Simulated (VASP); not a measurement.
# NbN (I4/mmm) in VASP: notebook, part 3 of 3

VASP 6.6.1. The steps go on from the part before.

**5. Electric field gradients, LDA (zz strain of -2 %)**

Contents of INCAR:

```
SYSTEM = NbN
ALGO     = Normal         ! electronic algorithm
EDIFF    = 1E-8           ! SCF threshold, eV
ENCUT    = 520            ! plane-wave cutoff, eV
GGA      = CA             ! functional
GGA_COMPAT= .False.      
ISIF     = 2              ! what is computed and relaxed
ISMEAR   = -1             ! smearing method
LASPH    = .True.         ! aspherical terms in the spheres
LCHARG   = .False.        ! write CHGCAR
LEFG     = .True.       
LREAL    = .False.        ! projectors in reciprocal space
LWAVE    = .False.        ! write WAVECAR
NBANDS   = 16             ! bands
NELM     = 120            ! most SCF steps
PREC     = Accurate       ! precision mode
SIGMA    = 0.08           ! smearing width, eV
```

Contents of KPOINTS:

```
k-points
0
Gamma
  13 13 13
  0 0 0
```

Contents of POSCAR:

```
NbN
1.0
    0.0000000000      2.1945000000      2.1506100000
    2.1945000000      0.0000000000      2.1506100000
    2.1945000000      2.1945000000      0.0000000000
Nb N
1 1
Direct
    0.5000000000      0.5000000000      0.5000000000
    0.0000000000      0.0000000000      0.0000000000
```

Potentials or basis: VASP PAW LDA potentials, release 64 (Nb_sv, N).

The run is started by

```console
> cat potpaw_LDA.64/Nb_sv/POTCAR potpaw_LDA.64/N/POTCAR > POTCAR
> mpirun -np 1 vasp_std > vasp.out
```

OUTCAR:

```text
SYSTEM = NbN
   EDIFF = 1E-8
   ENCUT = 520
   GGA = CA
   ISIF = 2
   ISMEAR = -1
   LASPH = .True.
   LREAL = .False.
   NELM = 120
   PREC = Accurate

 ion  position               nearest neighbor table
   1  0.500  0.500  0.500-   2 2.15   2 2.15   2 2.19   2 2.19   2 2.19   2 2.19
   2  0.000  0.000  0.000-   1 2.15   1 2.15   1 2.19   1 2.19   1 2.19   1 2.19

  LATTYP: Found a body centered tetragonal cell.
 ALAT       =     3.1034916626
 C/A-ratio  =     1.3859292911

  Lattice vectors:

 A1 = (   0.0000000000,  -2.1945000000,  -2.1506100000)
 A2 = (   0.0000000000,   2.1945000000,  -2.1506100000)
 A3 = (   2.1945000000,   0.0000000000,   2.1506100000)

Analysis of symmetry for initial positions (statically):
=====================================================================
 Subroutine PRICEL returns:
 Original cell was already a primitive cell.

 Routine SETGRP: Setting up the symmetry group for a
 body centered tetragonal supercell.

 Subroutine GETGRP returns: Found 16 space group operations
 (whereof 16 operations were pure point group operations)
 out of a pool of 16 trial point group operations.

The static configuration has the point symmetry D_4h.

Analysis of symmetry for dynamics (positions and initial velocities):
=====================================================================
 Subroutine PRICEL returns:
 Original cell was already a primitive cell.

 Routine SETGRP: Setting up the symmetry group for a
 body centered tetragonal supercell.

 Subroutine GETGRP returns: Found 16 space group operations
 (whereof 16 operations were pure point group operations)
 out of a pool of 16 trial point group operations.
[... 160 lines left out ...]
      4     -17.6800      2.00000
      5      -3.3803      2.00000
      6      10.7407      2.00000
[... 433 lines left out ...]
      3     -17.8956      2.00000
      4     -17.8657      2.00000
      5      -1.2566      2.00000
      6       5.7500      2.00000
[... 8 lines left out ...]
     15      26.6307      0.00000
     16      27.7026      0.00000

 [... further k-points ...]

------------------------ aborting loop because EDIFF is reached ----------------------------------------

  FORCE on cell =-STRESS in cart. coord.  units (eV):
  Direction    XX          YY          ZZ          XY          YZ          ZX
  --------------------------------------------------------------------------------------
  -------------------------------------------------------------------------------------
  Total       -0.6675599     -0.6675599      1.1168243      0.0000000      0.0000000     -0.0000000
  in kB      -51.6342676    -51.6342676     86.3838623      0.0000000      0.0000000     -0.0000000
  external PRESSURE =      -5.6282243 kB  Pullay stress =       0.0000000 kB

 VOLUME and BASIS-vectors are now :
 -----------------------------------------------------------------------------
  energy-cutoff  :      520.00
  volume of cell :       20.71
      direct lattice vectors                 reciprocal lattice vectors
     0.000000000  2.194500000  2.150610000    -0.227842333  0.227842333  0.232492177
     2.194500000  0.000000000  2.150610000     0.227842333 -0.227842333  0.232492177
     2.194500000  2.194500000  0.000000000     0.227842333  0.227842333 -0.232492177

 POSITION                                       TOTAL-FORCE (eV/Angst)
 -----------------------------------------------------------------------------------
      2.19450      2.19450      2.15061        -0.000000     -0.000000      0.000000
      0.00000      0.00000      0.00000         0.000000      0.000000      0.000000
 -----------------------------------------------------------------------------------
    total drift:                                0.000000     -0.000000      0.000000

  FREE ENERGIE OF THE ION-ELECTRON SYSTEM (eV)
  ---------------------------------------------------
  free  energy   TOTEN  =       -22.8445268016 eV

  energy  without entropy=      -22.8266579930  energy(sigma->0) =      -22.83559240

 Electric field gradients (V/A^2)
---------------------------------------------------------------------
 ion       V_xx      V_yy      V_zz      V_xy      V_xz      V_yz
---------------------------------------------------------------------
   1      20.445    20.445   -40.889     0.000     0.000     0.000
   2       3.791     3.791    -7.583    -0.000    -0.001    -0.001
---------------------------------------------------------------------

 Electric field gradients after diagonalization (V/A^2)
 (convention: |V_zz| > |V_xx| > |V_yy|)
----------------------------------------------------------------------
 ion       V_xx      V_yy      V_zz     asymmetry (V_yy - V_xx)/ V_zz
----------------------------------------------------------------------
   1      20.445    20.444   -40.889       0.000
   2       3.792     3.791    -7.583       0.000
----------------------------------------------------------------------

           NMR quadrupolar parameters

 Cq : quadrupolar parameter    Cq=e*Q*V_zz/h
 eta: asymmetry parameters     (V_yy - V_xx)/ V_zz
 Q  : nuclear electric quadrupole moment in mb (millibarn)
----------------------------------------------------------------------
 ion       Cq(MHz)       eta       Q (mb)
----------------------------------------------------------------------
   1      -0.099       0.000       1.000
   2      -0.018       0.000       1.000
----------------------------------------------------------------------
```

OSZICAR:

```text
N       E                     dE             d eps       ncg     rms          rms(c)
DAV:   1     0.156555636265E+03    0.15656E+03   -0.10082E+04  6288   0.120E+03
DAV:   2    -0.165773510985E+02   -0.17313E+03   -0.16544E+03  7512   0.418E+02
DAV:   3    -0.261569562998E+02   -0.95796E+01   -0.94057E+01 11776   0.815E+01
DAV:   4    -0.262724473413E+02   -0.11549E+00   -0.11536E+00  7056   0.773E+00
DAV:   5    -0.262759895636E+02   -0.35422E-02   -0.35419E-02  9592   0.138E+00    0.130E+01
DAV:   6    -0.230518792167E+02    0.32241E+01   -0.91245E+00  9776   0.322E+01    0.482E+00
DAV:   7    -0.228732402823E+02    0.17864E+00   -0.59793E-01  8568   0.771E+00    0.284E+00
DAV:   8    -0.228497128384E+02    0.23527E-01   -0.16645E-01  9872   0.392E+00    0.969E-01
DAV:   9    -0.228448435903E+02    0.48692E-02   -0.23373E-02  9280   0.175E+00    0.429E-01
DAV:  10    -0.228445899405E+02    0.25365E-03   -0.18543E-03  8568   0.492E-01    0.980E-02
DAV:  11    -0.228445284956E+02    0.61445E-04   -0.14793E-04  8264   0.118E-01    0.320E-02
DAV:  12    -0.228445268985E+02    0.15971E-05   -0.90591E-06  8024   0.278E-02    0.653E-03
DAV:  13    -0.228445267964E+02    0.10213E-06   -0.11957E-06  9624   0.128E-02    0.250E-03
DAV:  14    -0.228445268022E+02   -0.58155E-08   -0.10423E-07  7872   0.374E-03    0.560E-04
DAV:  15    -0.228445268016E+02    0.62346E-09   -0.95355E-09  5696   0.153E-03
   1 F= -.22844527E+02 E0= -.22835592E+02  d E =-.178688E-01
```

Run time: 93 s. Hardware: 1 thread of Intel Xeon 8259CL, shared host; peak memory 0.18 GiB.

Results:

```yaml
Free_energy: -22.8445 eV
Pressure: -0.6 GPa
Band_gap_on_the_k_mesh: zero (bands 9 and 10 overlap by 3.58 eV)
Largest_electric_field_gradient_by_atom: Nb -40.9; N -7.6 V/Å²
```

Electric field gradients, principal values (V/Å²):
```csv
atom,least,middle,greatest (by size)
1 Nb,20.444,20.445,-40.889
2 N,3.791,3.792,-7.583
```

Caveat: the cell differs from its parent crystal (zz strain of -2 %); without QUAD_EFG the Cq values of the log hold for a quadrupole moment of 1 mb, not for the nuclei.
